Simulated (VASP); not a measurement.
# As (R-3m) in VASP: electric field gradients with PBE

Aim: the electric field gradients of As with PBE.

Everything below comes from runs of VASP 6.6.1. Logs are shortened: lines on timing, memory, paths and dates and some standing lists are left out, and cuts for length are marked.

## 1. The cell of the first run

The structure is trigonal, space group R-3m (No. 166). The conventional cell has a = 3.759 Å, b = 3.759 Å, c = 10.457 Å, α = 90.00°, β = 90.00°, γ = 120.00°. As (site symmetry 3m) has 6 As at 2.52 to 3.10 Å within 3.3 Å.

## 2. Electric field gradients, PBE

File INCAR:

```
SYSTEM = As
ALGO     = Normal         ! electronic algorithm
EDIFF    = 1E-8           ! SCF threshold, eV
ENCUT    = 400            ! plane-wave cutoff, eV
GGA      = PE             ! functional
GGA_COMPAT= .FALSE.      
ISIF     = 2              ! what is computed and relaxed
ISMEAR   = -1             ! smearing method
LASPH    = .TRUE.         ! aspherical terms in the spheres
LCHARG   = .FALSE.        ! write CHGCAR
LEFG     = .TRUE.       
LREAL    = .FALSE.        ! projectors in reciprocal space
LWAVE    = .FALSE.        ! write WAVECAR
NBANDS   = 22             ! bands
NELM     = 120            ! most SCF steps
PREC     = Accurate       ! precision mode
SIGMA    = 0.05           ! smearing width, eV
```

File KPOINTS:

```
k-points
0
G
  10 10 10
  0 0 0
```

File POSCAR:

```
As
1.0
    1.8797494575      1.0852738553      3.4857700000
   -1.8797494575      1.0852738553      3.4857700000
    0.0000000000     -2.1705477106      3.4857700000
As
2
Direct
    0.2275400000      0.2275400000      0.2275400000
    0.7724600000      0.7724600000      0.7724600000
```

Potentials or basis: VASP PAW PBE potentials, release 64 (As_d).

The run is started by

```bash
> cat potpaw_PBE.64/As_d/POTCAR > POTCAR
> mpirun -np 1 vasp_std > vasp.out
```

OUTCAR:

```text
SYSTEM = As
   EDIFF = 1E-8
   ENCUT = 400
   GGA = PE
   ISIF = 2
   ISMEAR = -1
   LASPH = .TRUE.
   LREAL = .FALSE.
   NELM = 120
   PREC = Accurate

 ion  position               nearest neighbor table
   1  0.228  0.228  0.228-   2 2.52   2 2.52   2 2.52
   2  0.772  0.772  0.772-   1 2.52   1 2.52   1 2.52

  LATTYP: Found a trigonal (rhomboedric) cell.
 ALAT       =     4.1063207202
 COS(alpha) =     0.5808936906

  Lattice vectors:

 A1 = (   1.8797494575,   1.0852738553,   3.4857700000)
 A2 = (  -1.8797494575,   1.0852738553,   3.4857700000)
 A3 = (   0.0000000000,  -2.1705477106,   3.4857700000)

Analysis of symmetry for initial positions (statically):
=====================================================================
 Subroutine PRICEL returns:
 Original cell was already a primitive cell.

 Routine SETGRP: Setting up the symmetry group for a
 trigonal (rhombohedral) supercell.

 Subroutine GETGRP returns: Found 12 space group operations
 (whereof 12 operations were pure point group operations)
 out of a pool of 12 trial point group operations.

The static configuration has the point symmetry D_3d.

Analysis of symmetry for dynamics (positions and initial velocities):
=====================================================================
 Subroutine PRICEL returns:
 Original cell was already a primitive cell.

 Routine SETGRP: Setting up the symmetry group for a
 trigonal (rhombohedral) supercell.

 Subroutine GETGRP returns: Found 12 space group operations
 (whereof 12 operations were pure point group operations)
 out of a pool of 12 trial point group operations.

The dynamic configuration has the point symmetry D_3d.

 Subroutine INISYM returns: Found 12 space group operations
 (whereof 12 operations are pure point group operations),
 and found     1 'primitive' translations

----------------------------------------------------------------------------------------

                                     Primitive cell

  volume of cell :      42.6667

  direct lattice vectors                    reciprocal lattice vectors
     1.879749457  1.085273855  3.485770000     0.265992895  0.153571070  0.095626887
    -1.879749457  1.085273855  3.485770000    -0.265992895  0.153571070  0.095626887
     0.000000000 -2.170547711  3.485770000     0.000000000 -0.307142139  0.095626887

  length of vectors
     4.106320720  4.106320720  4.106320720     0.321684310  0.321684310  0.321684310

  position of ions in fractional coordinates (direct lattice)
     0.227540000  0.227540000  0.227540000
     0.772460000  0.772460000  0.772460000

  ion indices of the primitive-cell ions
   primitive index   ion index
                 1           1
                 2           2

----------------------------------------------------------------------------------------

 KPOINTS: k-points

Automatic generation of k-mesh.
 Grid dimensions read from file:
 generate k-points for:   10   10   10

 Generating k-lattice:

  Cartesian coordinates                     Fractional coordinates (reciprocal lattice)
     0.026599289  0.015357107  0.009562689     0.100000000 -0.000000000 -0.000000000
    -0.026599289  0.015357107  0.009562689    -0.000000000  0.100000000 -0.000000000
     0.000000000 -0.030714214  0.009562689    -0.000000000 -0.000000000  0.100000000

  Length of vectors
     0.032168431  0.032168431  0.032168431

  Shift w.r.t. Gamma in fractional coordinates (k-lattice)
     0.000000000  0.000000000  0.000000000

 Subroutine IBZKPT returns following result:
 ===========================================

 Found    116 irreducible k-points:

 Following reciprocal coordinates:
            Coordinates               Weight
  0.000000  0.000000  0.000000      1.000000
  0.100000  0.000000  0.000000      6.000000
  0.200000  0.000000  0.000000      6.000000
  0.300000  0.000000  0.000000      6.000000
  0.400000  0.000000  0.000000      6.000000
  0.500000  0.000000  0.000000      3.000000
[... 16 lines left out ...]
  0.300000  0.300000  0.000000      6.000000
  0.400000  0.300000 -0.000000     12.000000
 [... further k-points ...]
   k-points           NKPTS =    116   k-points in BZ     NKDIM =    116   number of bands    NBANDS=     22
   number of dos      NEDOS =    301   number of ions     NIONS =      2
   total plane-waves  NPLWV =  21952
   dimension x,y,z NGX =    28 NGY =   28 NGZ =   28
   dimension x,y,z NGXF=    56 NGYF=   56 NGZF=   56
   ions per type =               2
   NGX,Y,Z   is equivalent  to a cutoff of  11.34, 11.34, 11.34 a.u.
   NGXF,Y,Z  is equivalent  to a cutoff of  22.67, 22.67, 22.67 a.u.
 SYSTEM =  As
   PREC   = accura    normal or accurate (medium, high low for compatibility)
   ISTART =      0    job   : 0-new  1-cont  2-samecut
   ICHARG =      2    charge: 1-file 2-atom 10-const
   ISPIN  =      1    spin polarized calculation?
   LNONCOLLINEAR =      F non collinear calculations
   LSORBIT =      F    spin-orbit coupling
   LASPH  =      T    aspherical Exc in radial PAW
   ENCUT  =  400.0 eV  29.40 Ry    5.42 a.u.   6.70  6.70  6.70*2*pi/ulx,y,z
   NELM   =    120;   NELMIN=  2; NELMDL= -5     # of ELM steps
   EDIFF  = 0.1E-07   stopping-criterion for ELM
   LREAL  =      F    real-space projection
   EDIFFG = 0.1E-06   stopping-criterion for IOM
   NSW    =      0    number of steps for IOM
   IBRION =     -1    ionic relax: 0-MD 1-quasi-New 2-CG
   NFREE  =      0    steps in history (QN), initial steepest desc. (CG)
   ISIF   =      2    stress and relaxation
   ISYM   =      2    0-nonsym 1-usesym 2-fastsym
   POTIM  = 0.5000    time-step for ionic-motion
   TEBEG  =    0.0;   TEEND  =   0.0 temperature during run
   PSTRESS=    0.0 pullay stress
   NELECT =      30.0000    total number of electrons
   NUPDOWN=      -1.0000    fix difference up-down
   EMIN   =  10.00;   EMAX   =-10.00  energy-range for DOS
   EFERMI =   0.00;   METHOD = LEGACY
   ISMEAR =    -1;   SIGMA  =   0.05  broadening in eV -4-tet -1-fermi 0-gaus
   EFERMI_NEDOS =   21; number of points for ismear=-14 and -15
   IALGO  =     38    algorithm
   IMIX   =      4    mixing-type and parameters
     AMIX     =   0.40;   BMIX     =  1.00
     AMIX_MAG =   1.60;   BMIX_MAG =  1.00
  volume/ion in A,a.u.               =      21.33       143.96
  Fermi-wavevector in a.u.,A,eV,Ry     =   1.455746  2.750960 28.833402  2.119195
  Thomas-Fermi vector in A             =   2.572744
   LORBIT       =      0    0 simple, 1 ext, 2 COOP (PROOUT), +10 PAW based schemes
   GGA     = PE    functional components
   LHFCALC =     F    Hartree Fock is set to
   AEXX    =    0.0000 exact exchange contribution
   IVDW    =     0    specifies the selected vdW correction
   LEPSILON=     F    determine dielectric tensor
   LRPA    =     F    only Hartree local field effects (RPA)
 non-spin polarized calculation
  energy-cutoff  :      400.00
  volume of cell :       42.67
 maximum number of plane-waves:       786
   NGX = 13   NGY = 13   NGZ = 13

 number of electron      29.9999992 magnetization

 Free energy of the ion-electron system (eV)
  ---------------------------------------------------
  ext. energy  EPLUGINS =         0.00000000
  ---------------------------------------------------
  free energy    TOTEN  =        -9.33824116 eV

  energy without entropy =       -9.33666245  energy(sigma->0) =       -9.33745180

 E-fermi :   3.9504     XC(G=0): -10.7108

 val. band max:        3.9398065686   @ k =   0.4000   0.2000   0.2000
 cond. band min:       4.0001241486   @ k =   0.4000   0.3000   0.3000
 fundamental gap:      0.0603175800
 Fermi energy:         3.9504360734

 k-point     1 :       0.0000    0.0000    0.0000
  band No.  band energies     occupation
      1     -32.4163      2.00000
      2     -32.4163      2.00000
      3     -32.3711      2.00000
      4     -32.3711      2.00000
      5     -32.3400      2.00000
      6     -32.3023      2.00000
[... 14 lines left out ...]
     21      11.1141      0.00000
     22      12.6805      0.00000

 k-point     2 :       0.1000    0.0000    0.0000
  band No.  band energies     occupation
      1     -32.4152      2.00000
      2     -32.4134      2.00000
      3     -32.3700      2.00000
      4     -32.3689      2.00000
      5     -32.3391      2.00000
      6     -32.3037      2.00000
[... 14 lines left out ...]
     21      10.5993      0.00000
     22      13.5851      0.00000

 k-point     3 :       0.2000    0.0000    0.0000
  band No.  band energies     occupation
      1     -32.4120      2.00000
      2     -32.4050      2.00000
      3     -32.3672      2.00000
      4     -32.3629      2.00000
      5     -32.3368      2.00000
      6     -32.3079      2.00000
[... 14 lines left out ...]
     21      11.0866      0.00000
     22      15.3440      0.00000

 k-point     4 :       0.3000    0.0000    0.0000
  band No.  band energies     occupation
      1     -32.4076      2.00000
      2     -32.3925      2.00000
      3     -32.3632      2.00000
      4     -32.3541      2.00000
      5     -32.3334      2.00000
      6     -32.3143      2.00000
[... 14 lines left out ...]
     21      12.3706      0.00000
     22      16.5254      0.00000

 k-point     5 :       0.4000    0.0000    0.0000
  band No.  band energies     occupation
      1     -32.4037      2.00000
      2     -32.3795      2.00000
      3     -32.3580      2.00000
      4     -32.3441      2.00000
      5     -32.3302      2.00000
      6     -32.3223      2.00000
[... 417 lines left out ...]
 k-point    22 :      -0.2000    0.2000    0.0000
  band No.  band energies     occupation
      1     -32.4111      2.00000
      2     -32.3812      2.00000
      3     -32.3607      2.00000
      4     -32.3532      2.00000
      5     -32.3296      2.00000
      6     -32.3225      2.00000
[... 14 lines left out ...]
     21      14.1324      0.00000
     22      14.9259      0.00000

 k-point    23 :       0.3000    0.3000    0.0000
  band No.  band energies     occupation
      1     -32.4148      2.00000
      2     -32.3863      2.00000
      3     -32.3649      2.00000
      4     -32.3524      2.00000
      5     -32.3322      2.00000
      6     -32.3169      2.00000
[... 14 lines left out ...]
     21      13.3296      0.00000
     22      15.0339      0.00000

 k-point    24 :       0.4000    0.3000   -0.0000
  band No.  band energies     occupation
      1     -32.4135      2.00000
      2     -32.3795      2.00000
      3     -32.3613      2.00000
      4     -32.3483      2.00000
      5     -32.3292      2.00000
      6     -32.3222      2.00000
[... 14 lines left out ...]
     21      14.6312      0.00000
     22      15.5645      0.00000

 [... further k-points ...]

------------------------ aborting loop because EDIFF is reached ----------------------------------------

  FORCE on cell =-STRESS in cart. coord.  units (eV):
  Direction    XX          YY          ZZ          XY          YZ          ZX
  --------------------------------------------------------------------------------------
  -------------------------------------------------------------------------------------
  Total        0.9955757      0.9955757      0.7362956      0.0000000     -0.0000000      0.0000000
  in kB       37.3848450     37.3848450     27.6486220      0.0000000     -0.0000000      0.0000000
  external PRESSURE =      34.1394374 kB  Pullay stress =       0.0000000 kB

 VOLUME and BASIS-vectors are now :
 -----------------------------------------------------------------------------
  energy-cutoff  :      400.00
  volume of cell :       42.67
      direct lattice vectors                 reciprocal lattice vectors
     1.879749457  1.085273855  3.485770000     0.265992895  0.153571070  0.095626887
    -1.879749457  1.085273855  3.485770000    -0.265992895  0.153571070  0.095626887
     0.000000000 -2.170547711  3.485770000     0.000000000 -0.307142139  0.095626887

 POSITION                                       TOTAL-FORCE (eV/Angst)
 -----------------------------------------------------------------------------------
      0.00000      0.00000      2.37946         0.000000     -0.000000      0.240894
      0.00000      0.00000      8.07785         0.000000      0.000000     -0.240894
 -----------------------------------------------------------------------------------
    total drift:                               -0.000000      0.000000     -0.000000

  FREE ENERGIE OF THE ION-ELECTRON SYSTEM (eV)
  ---------------------------------------------------
  free  energy   TOTEN  =        -9.3382411556 eV

  energy  without entropy=       -9.3366624522  energy(sigma->0) =       -9.33745180

 Electric field gradients (V/A^2)
---------------------------------------------------------------------
 ion       V_xx      V_yy      V_zz      V_xy      V_xz      V_yz
---------------------------------------------------------------------
   1      24.468    24.468   -48.935    -0.000     0.000    -0.000
   2      24.468    24.468   -48.935    -0.000    -0.000    -0.000
---------------------------------------------------------------------

 Electric field gradients after diagonalization (V/A^2)
 (convention: |V_zz| > |V_xx| > |V_yy|)
----------------------------------------------------------------------
 ion       V_xx      V_yy      V_zz     asymmetry (V_yy - V_xx)/ V_zz
----------------------------------------------------------------------
   1      24.468    24.468   -48.935       0.000
   2      24.468    24.468   -48.935       0.000
----------------------------------------------------------------------

           NMR quadrupolar parameters

 Cq : quadrupolar parameter    Cq=e*Q*V_zz/h
 eta: asymmetry parameters     (V_yy - V_xx)/ V_zz
 Q  : nuclear electric quadrupole moment in mb (millibarn)
----------------------------------------------------------------------
 ion       Cq(MHz)       eta       Q (mb)
----------------------------------------------------------------------
   1      -0.118       0.000       1.000
   2      -0.118       0.000       1.000
----------------------------------------------------------------------
```

It took 2.4 min on 1 thread of AMD EPYC 7R43 (Zen 3), shared host; peak memory 0.15 GiB.

What came out:

| Quantity | Value |
| --- | --- |
| Free energy | -9.3382 eV |
| Pressure | 3.4 GPa |
| Largest force | 0.241 eV/Å |
| Band gap on the k mesh | zero (bands 15 and 16 overlap by 0.43 eV) |
| Largest electric field gradient by atom | As -48.9 V/Å² |

Forces on the atoms (eV/Å):
```
As   0.000  0.000  0.241
As   0.000  0.000 -0.241
```

Stress tensor (GPa, compression positive):
```
3.74 0.00 0.00
0.00 3.74 0.00
0.00 0.00 2.76
```

Electric field gradients, principal values (V/Å²):
```csv
atom,least,middle,greatest (by size)
1 As,24.468,24.468,-48.935
2 As,24.468,24.468,-48.935
```

Caveat: the cell stands under pressure; without QUAD_EFG the Cq values of the log hold for a quadrupole moment of 1 mb, not for the nuclei.

The gap in the log of VASP goes by the Fermi energy; the results here count the filled bands.